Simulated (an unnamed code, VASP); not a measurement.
**Two plane-wave programs on Lu**

```
Lu
1.0
     0.00000    3.69329    3.69329
     3.69329    0.00000    3.69329
     3.69329    3.69329    0.00000
Lu
2
Direct
  0.00000 0.00000 0.00000
  0.25000 0.25000 0.25000
```

Alike in both runs: functional PBE; k mesh 11 × 11 × 11; occupations fermi-dirac, width 0.03 eV; no spin polarisation.

The unnamed code relaxed the structure, and its values are those at the end. VASP's run is a single point on that final structure, the one shown.

|  | VASP | unnamed code |
| --- | --- | --- |
| version | VASP 6.6.1 | unnamed code |
| potentials or method | VASP PAW PBE potentials, release 64 (Lu) | PAW with the unnamed code's default frozen-core files, scalar-relativistic |
| plane-wave cutoff (eV) | 520 | 420 |
| valence electrons in the cell | 50 | 50 |

VASP gave:

```
pressure (GPa) : 0.1
```

**Question.** What did the unnamed code give for the same quantities?

**Answer.** Pressure (GPa): 0.0.

Neither program's run includes spin-orbit coupling.

Run times:

|  | unnamed code | VASP |
| --- | --- | --- |
| wall time | 80 s | not given |
| run on | 1 thread | 1 core |
| processor | not recorded | AMD EPYC 9R45 (Zen 5) |
| launch command | `dft run input.yaml --threads 1 --pin off --max-ram 2048MiB --backend cpu --events-out ev --progress --plain --runs-dir out` | `mpirun -np 1 vasp_std > vasp.out` |

Each run was timed once on a shared host, so it is rough. The unnamed code's time covers its whole relaxation, of 9 steps. The unnamed code was a development build. These times show the scale of the cost.
